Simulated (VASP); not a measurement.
Wanted: the native input for a VASP 6.6.1 run.

| Item | Value |
| --- | --- |
| Task | relaxation of the atoms |
| Functional | PBE |
| Potentials or basis | VASP PAW PBE potentials, release 64 (Cu, O) |
| Cutoff | 520 eV |
| k mesh | 6 × 6 × 1 |
| Occupations | gaussian, width 0.1 eV |
| Spin | no spin polarisation |
| Dipole correction | yes |
| Atoms held fixed (from 0) | [0, 1, 2, 3, 4, 5, 6, 7, 8, 9, 10, 11] |
| Further INCAR settings | ALGO = Normal; EDIFF = 1e-07; IBRION = 2; EDIFFG = -0.025; NSW = 36 |
| Atoms held along some axes (from 0) | atom 12 along a and b |

The structure of Cu12O lies in POSCAR:

```
Cu12O
1.0
    5.1332392722      0.0000000000      0.0000000000
   -2.5666196361      4.4455156134      0.0000000000
    0.0000000000      0.0000000000     19.6236279128
Cu O
12 1
Selective dynamics
Direct
    0.3333333333      0.1666666667      0.2038359073  F F F
    0.3333333333      0.6666666667      0.2038359073  F F F
    0.8333333333      0.1666666667      0.2038359073  F F F
    0.8333333333      0.6666666667      0.2038359073  F F F
    0.1666666667      0.3333333333      0.3089002473  F F F
    0.1666666667      0.8333333333      0.3089002473  F F F
    0.6666666667      0.3333333333      0.3089002473  F F F
    0.6666666667      0.8333333333      0.3089002473  F F F
    0.0000000000      0.0000000000      0.4139717665  F F F
    0.0000000000      0.5000000000      0.4139717665  F F F
    0.5000000000      0.0000000000      0.4139717665  F F F
    0.5000000000      0.5000000000      0.4139717665  F F F
    0.1666666667      0.0833333333      0.4918098360  F F T
```

These files were run (other wordings do the same):

INCAR

```
PREC = Accurate
ENCUT = 520
EDIFF = 1E-7
ISMEAR = 0
SIGMA = 0.1
LREAL = False
LASPH = True
NELM = 100
ALGO = Normal
ISIF = 2
LWAVE = False
LCHARG = False
LDIPOL = True
IDIPOL = 3
DIPOL = 0.5 0.5 0.323
GGA = PE
IBRION = 2
NSW = 36
EDIFFG = -0.025
KPAR = 4
```

KPOINTS

```
Automatic mesh
0
Gamma
  6 6 1
```

Potentials or basis: VASP PAW PBE potentials, release 64 (Cu, O).

Command:

```console
$ cat potpaw_PBE.64/Cu/POTCAR potpaw_PBE.64/O/POTCAR > POTCAR
$ mpirun -np 4 vasp_std > vasp.out
```

Results of the run:

- Energy gained by relaxing: 0.6 meV/atom
- Ionic steps: 3
- Band gap on the k mesh: zero (bands 69 and 70 overlap by 0.35 eV)

Wall time 10 min on 4 MPI ranks on AMD EPYC 9R45 96-Core Processor (Zen 5), on a shared host, peak memory 0.76 GiB a rank.
